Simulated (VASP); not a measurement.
# ZrC (Fm-3m) in VASP: single point with PBE

Aim: the single point of ZrC with PBE.

Everything below comes from runs of VASP 6.6.1. Logs are shortened: lines on timing, memory, paths and dates and some standing lists are left out, and cuts for length are marked.

**1. The cell of the first run**

Symmetry: Fm-3m, No. 225, cubic system. The conventional cell has a = 4.670 Å, b = 4.670 Å, c = 4.670 Å, α = 90.00°, β = 90.00°, γ = 90.00°. Within 3.1 Å of Zr (site symmetry m-3m) lie 6 C at 2.33 Å. C (site symmetry m-3m) has 6 Zr at 2.33 Å within 3.1 Å.

**2. Single point, PBE**

INCAR

```
SYSTEM = ZrC
ALGO     = Normal         ! electronic algorithm
EDIFF    = 1E-6           ! SCF threshold, eV
ENCUT    = 600            ! plane-wave cutoff, eV
GGA      = PE             ! functional
GGA_COMPAT= .False.      
ISIF     = 2              ! what is computed and relaxed
ISMEAR   = 0              ! smearing method
LASPH    = .True.         ! aspherical terms in the spheres
LCHARG   = .False.        ! write CHGCAR
LREAL    = .False.        ! projectors in reciprocal space
LWAVE    = .False.        ! write WAVECAR
NBANDS   = 15             ! bands
NELM     = 120            ! most SCF steps
PREC     = Accurate       ! precision mode
SIGMA    = 0.1            ! smearing width, eV
```

KPOINTS

```
k-points
0
Gamma
  6 6 6
  0 0 0
```

POSCAR

```
ZrC
1.0
    0.0000000000      2.3350000000      2.3350000000
    2.3350000000      0.0000000000      2.3350000000
    2.3350000000      2.3350000000      0.0000000000
Zr C
1 1
Direct
    0.0000000000      0.0000000000      0.0000000000
    0.5000000000      0.5000000000      0.5000000000
```

Potentials or basis: VASP PAW PBE potentials, release 64 (Zr_sv, C).

Started as:

```bash
> cat potpaw_PBE.64/Zr_sv/POTCAR potpaw_PBE.64/C/POTCAR > POTCAR
> mpirun -np 1 vasp_std > vasp.out
```

OUTCAR:

```text
SYSTEM = ZrC
   EDIFF = 1E-6
   ENCUT = 600
   GGA = PE
   ISIF = 2
   ISMEAR = 0
   LASPH = .True.
   LREAL = .False.
   NELM = 120
   PREC = Accurate

 ion  position               nearest neighbor table
   1  0.000  0.000  0.000-   2 2.33   2 2.33   2 2.33   2 2.33   2 2.33   2 2.33
   2  0.500  0.500  0.500-   1 2.33   1 2.33   1 2.33   1 2.33   1 2.33   1 2.33

  LATTYP: Found a face centered cubic cell.
 ALAT       =     4.6700000000

  Lattice vectors:

 A1 = (   0.0000000000,   2.3350000000,   2.3350000000)
 A2 = (   2.3350000000,   0.0000000000,   2.3350000000)
 A3 = (   2.3350000000,   2.3350000000,   0.0000000000)

Analysis of symmetry for initial positions (statically):
=====================================================================
 Subroutine PRICEL returns:
 Original cell was already a primitive cell.

 Routine SETGRP: Setting up the symmetry group for a
 face centered cubic supercell.

 Subroutine GETGRP returns: Found 48 space group operations
 (whereof 48 operations were pure point group operations)
 out of a pool of 48 trial point group operations.

The static configuration has the point symmetry O_h .

Analysis of symmetry for dynamics (positions and initial velocities):
=====================================================================
 Subroutine PRICEL returns:
 Original cell was already a primitive cell.

 Routine SETGRP: Setting up the symmetry group for a
 face centered cubic supercell.

 Subroutine GETGRP returns: Found 48 space group operations
 (whereof 48 operations were pure point group operations)
 out of a pool of 48 trial point group operations.

The dynamic configuration has the point symmetry O_h .

 Subroutine INISYM returns: Found 48 space group operations
 (whereof 48 operations are pure point group operations),
 and found     1 'primitive' translations

----------------------------------------------------------------------------------------

                                     Primitive cell

  volume of cell :      25.4619

  direct lattice vectors                    reciprocal lattice vectors
     0.000000000  2.335000000  2.335000000    -0.214132762  0.214132762  0.214132762
     2.335000000  0.000000000  2.335000000     0.214132762 -0.214132762  0.214132762
     2.335000000  2.335000000  0.000000000     0.214132762  0.214132762 -0.214132762

  length of vectors
     3.302188668  3.302188668  3.302188668     0.370888824  0.370888824  0.370888824

  position of ions in fractional coordinates (direct lattice)
     0.000000000  0.000000000  0.000000000
     0.500000000  0.500000000  0.500000000

  ion indices of the primitive-cell ions
   primitive index   ion index
                 1           1
                 2           2

----------------------------------------------------------------------------------------

 KPOINTS: k-points

Automatic generation of k-mesh.
 Grid dimensions read from file:
 generate k-points for:    6    6    6

 Generating k-lattice:

  Cartesian coordinates                     Fractional coordinates (reciprocal lattice)
    -0.035688794  0.035688794  0.035688794     0.166666667  0.000000000  0.000000000
     0.035688794 -0.035688794  0.035688794     0.000000000  0.166666667  0.000000000
     0.035688794  0.035688794 -0.035688794     0.000000000  0.000000000  0.166666667

  Length of vectors
     0.061814804  0.061814804  0.061814804

  Shift w.r.t. Gamma in fractional coordinates (k-lattice)
     0.000000000  0.000000000  0.000000000

 Subroutine IBZKPT returns following result:
 ===========================================

 Found     16 irreducible k-points:

 Following reciprocal coordinates:
            Coordinates               Weight
  0.000000  0.000000  0.000000      1.000000
  0.166667  0.000000  0.000000      8.000000
  0.333333  0.000000  0.000000      8.000000
  0.500000  0.000000  0.000000      4.000000
  0.166667  0.166667  0.000000      6.000000
  0.333333  0.166667  0.000000     24.000000
[... 8 lines left out ...]
 -0.333333  0.333333  0.166667     24.000000
 -0.333333  0.500000  0.166667     12.000000
   k-points           NKPTS =     16   k-points in BZ     NKDIM =     16   number of bands    NBANDS=     15
   number of dos      NEDOS =    301   number of ions     NIONS =      2
   total plane-waves  NPLWV =  21952
   dimension x,y,z NGX =    28 NGY =   28 NGZ =   28
   dimension x,y,z NGXF=    56 NGYF=   56 NGZF=   56
   ions per type =               1   1
   NGX,Y,Z   is equivalent  to a cutoff of  14.10, 14.10, 14.10 a.u.
   NGXF,Y,Z  is equivalent  to a cutoff of  28.19, 28.19, 28.19 a.u.
 SYSTEM =  ZrC
   PREC   = accura    normal or accurate (medium, high low for compatibility)
   ISTART =      0    job   : 0-new  1-cont  2-samecut
   ICHARG =      2    charge: 1-file 2-atom 10-const
   ISPIN  =      1    spin polarized calculation?
   LNONCOLLINEAR =      F non collinear calculations
   LSORBIT =      F    spin-orbit coupling
   LASPH  =      T    aspherical Exc in radial PAW
   ENCUT  =  600.0 eV  44.10 Ry    6.64 a.u.   6.60  6.60  6.60*2*pi/ulx,y,z
   NELM   =    120;   NELMIN=  2; NELMDL= -5     # of ELM steps
   EDIFF  = 0.1E-05   stopping-criterion for ELM
   LREAL  =      F    real-space projection
   EDIFFG = 0.1E-04   stopping-criterion for IOM
   NSW    =      0    number of steps for IOM
   IBRION =     -1    ionic relax: 0-MD 1-quasi-New 2-CG
   NFREE  =      0    steps in history (QN), initial steepest desc. (CG)
   ISIF   =      2    stress and relaxation
   ISYM   =      2    0-nonsym 1-usesym 2-fastsym
   POTIM  = 0.5000    time-step for ionic-motion
   TEBEG  =    0.0;   TEEND  =   0.0 temperature during run
   PSTRESS=    0.0 pullay stress
   NELECT =      16.0000    total number of electrons
   NUPDOWN=      -1.0000    fix difference up-down
   EMIN   =  10.00;   EMAX   =-10.00  energy-range for DOS
   EFERMI =   0.00;   METHOD = LEGACY
   ISMEAR =     0;   SIGMA  =   0.10  broadening in eV -4-tet -1-fermi 0-gaus
   EFERMI_NEDOS =   21; number of points for ismear=-14 and -15
   IALGO  =     38    algorithm
   IMIX   =      4    mixing-type and parameters
     AMIX     =   0.40;   BMIX     =  1.00
     AMIX_MAG =   1.60;   BMIX_MAG =  1.00
  volume/ion in A,a.u.               =      12.73        85.91
  Fermi-wavevector in a.u.,A,eV,Ry     =   1.402226  2.649822 26.752280  1.966237
  Thomas-Fermi vector in A             =   2.525009
   LORBIT       =      0    0 simple, 1 ext, 2 COOP (PROOUT), +10 PAW based schemes
   GGA     = PE    functional components
   LHFCALC =     F    Hartree Fock is set to
   AEXX    =    0.0000 exact exchange contribution
   IVDW    =     0    specifies the selected vdW correction
   LEPSILON=     F    determine dielectric tensor
   LRPA    =     F    only Hartree local field effects (RPA)
 non-spin polarized calculation
 Gauss-broadening in eV      SIGMA  =   0.10
  energy-cutoff  :      600.00
  volume of cell :       25.46
 maximum number of plane-waves:       869
 NGX is ok and might be reduce to    28
   NGX = 13   NGY = 13   NGZ = 13

 number of electron      16.0000000 magnetization

 Free energy of the ion-electron system (eV)
  ---------------------------------------------------
  ext. energy  EPLUGINS =         0.00000000
  ---------------------------------------------------
  free energy    TOTEN  =       -19.44056573 eV

  energy without entropy =      -19.44009572  energy(sigma->0) =      -19.44033073

 E-fermi :   9.7768     XC(G=0): -12.2284

 val. band max:        9.5974411092   @ k =   0.1667   0.1667   0.0000
 cond. band min:       9.9295491070   @ k =   0.5000   0.5000   0.0000
 fundamental gap:      0.3321079979
 Fermi energy:         9.7767927586

 k-point     1 :       0.0000    0.0000    0.0000
  band No.  band energies     occupation
      1     -38.1968      2.00000
      2     -15.8939      2.00000
      3     -15.8939      2.00000
      4     -15.8939      2.00000
      5      -1.5274      2.00000
      6      10.7917      0.00000
      7      10.7917      0.00000
      8      10.7917      0.00000
      9      10.9370      0.00000
     10      10.9370      0.00000
     11      10.9370      0.00000
     12      12.7060      0.00000
     13      12.7060      0.00000
     14      17.3789      0.00000
     15      20.3396      0.00000

 k-point     2 :       0.1667    0.0000    0.0000
  band No.  band energies     occupation
      1     -38.1694      2.00000
      2     -16.1373      2.00000
      3     -15.9151      2.00000
      4     -15.9151      2.00000
      5      -0.9059      2.00000
      6       8.3979      2.00000
      7       8.9289      2.00000
      8       8.9289      2.00000
      9      11.7241      0.00000
     10      11.7241      0.00000
     11      12.1644      0.00000
     12      15.0902      0.00000
     13      15.0902      0.00000
     14      18.4876      0.00000
     15      21.9072      0.00000

 k-point     3 :       0.3333    0.0000    0.0000
  band No.  band energies     occupation
      1     -38.1139      2.00000
      2     -16.5935      2.00000
      3     -15.9570      2.00000
      4     -15.9570      2.00000
      5       0.5550      2.00000
      6       5.8626      2.00000
      7       7.3843      2.00000
      8       7.3843      2.00000
      9      13.3095      0.00000
     10      13.3095      0.00000
     11      13.3914      0.00000
     12      18.3605      0.00000
     13      18.3605      0.00000
     14      18.7831      0.00000
     15      23.9611      0.00000

 k-point     4 :       0.5000    0.0000    0.0000
  band No.  band energies     occupation
      1     -38.0858      2.00000
      2     -16.8087      2.00000
      3     -15.9777      2.00000
      4     -15.9777      2.00000
      5       1.6447      2.00000
      6       4.4701      2.00000
      7       6.8477      2.00000
      8       6.8477      2.00000
      9      14.4416      0.00000
     10      14.4416      0.00000
     11      15.2961      0.00000
     12      16.4570      0.00000
     13      20.2105      0.00000
     14      20.2105      0.00000
     15      22.9338      0.00000
[... 163 lines left out ...]
 k-point    14 :       0.5000    0.3333    0.1667
  band No.  band energies     occupation
      1     -38.0770      2.00000
      2     -16.5525      2.00000
      3     -16.2345      2.00000
      4     -16.0647      2.00000
      5       0.4627      2.00000
      6       6.1474      2.00000
      7       7.6811      2.00000
      8       7.7619      2.00000
      9      11.7320      0.00000
     10      14.7901      0.00000
     11      15.1775      0.00000
     12      15.9308      0.00000
     13      18.6957      0.00000
     14      21.2629      0.00000
     15      23.5126      0.00000

 k-point    15 :      -0.3333    0.3333    0.1667
  band No.  band energies     occupation
      1     -38.0584      2.00000
      2     -16.5775      2.00000
      3     -16.3293      2.00000
      4     -16.1175      2.00000
      5       0.6250      2.00000
      6       6.1648      2.00000
      7       7.4248      2.00000
      8       7.6333      2.00000
      9      13.1541      0.00000
     10      13.3292      0.00000
     11      15.4356      0.00000
     12      17.6617      0.00000
     13      18.0222      0.00000
     14      21.5811      0.00000
     15      23.8445      0.00000

 k-point    16 :      -0.3333    0.5000    0.1667
  band No.  band energies     occupation
      1     -38.0492      2.00000
      2     -16.5605      2.00000
      3     -16.3206      2.00000
      4     -16.2163      2.00000
      5       0.1401      2.00000
      6       7.5537      2.00000
      7       7.5966      2.00000
      8       7.7417      2.00000
      9      11.7175      0.00000
     10      14.5305      0.00000
     11      15.6480      0.00000
     12      16.2717      0.00000
     13      17.6832      0.00000
     14      22.5383      0.00000
     15      22.5438      0.00000

------------------------ aborting loop because EDIFF is reached ----------------------------------------

  FORCE on cell =-STRESS in cart. coord.  units (eV):
  Direction    XX          YY          ZZ          XY          YZ          ZX
  --------------------------------------------------------------------------------------
  -------------------------------------------------------------------------------------
  Total        0.9664629      0.9664629      0.9664629      0.0000000     -0.0000000      0.0000000
  in kB       60.8142191     60.8142191     60.8142191      0.0000000     -0.0000000      0.0000000
  external PRESSURE =      60.8142191 kB  Pullay stress =       0.0000000 kB

 VOLUME and BASIS-vectors are now :
 -----------------------------------------------------------------------------
  energy-cutoff  :      600.00
  volume of cell :       25.46
      direct lattice vectors                 reciprocal lattice vectors
     0.000000000  2.335000000  2.335000000    -0.214132762  0.214132762  0.214132762
     2.335000000  0.000000000  2.335000000     0.214132762 -0.214132762  0.214132762
     2.335000000  2.335000000  0.000000000     0.214132762  0.214132762 -0.214132762

 POSITION                                       TOTAL-FORCE (eV/Angst)
 -----------------------------------------------------------------------------------
      0.00000      0.00000      0.00000        -0.000000     -0.000000     -0.000000
      2.33500      2.33500      2.33500         0.000000      0.000000      0.000000
 -----------------------------------------------------------------------------------
    total drift:                                0.000000      0.000000      0.000000

  FREE ENERGIE OF THE ION-ELECTRON SYSTEM (eV)
  ---------------------------------------------------
  free  energy   TOTEN  =       -19.4405657305 eV

  energy  without entropy=      -19.4400957238  energy(sigma->0) =      -19.44033073
```

It took 10 s on 1 thread of Intel Xeon (Emerald Rapids), shared host; peak memory 0.16 GiB.

Results:

* Free energy: -19.4406 eV
* Pressure: 6.1 GPa
* Band gap on the k mesh: zero (bands 8 and 9 overlap by 1.20 eV)

Caveat: the k points lie up to 0.39 Å⁻¹ apart, too coarse for converged energies and pressures of a metal.

The gap in the log of VASP goes by the Fermi energy; the results here count the filled bands.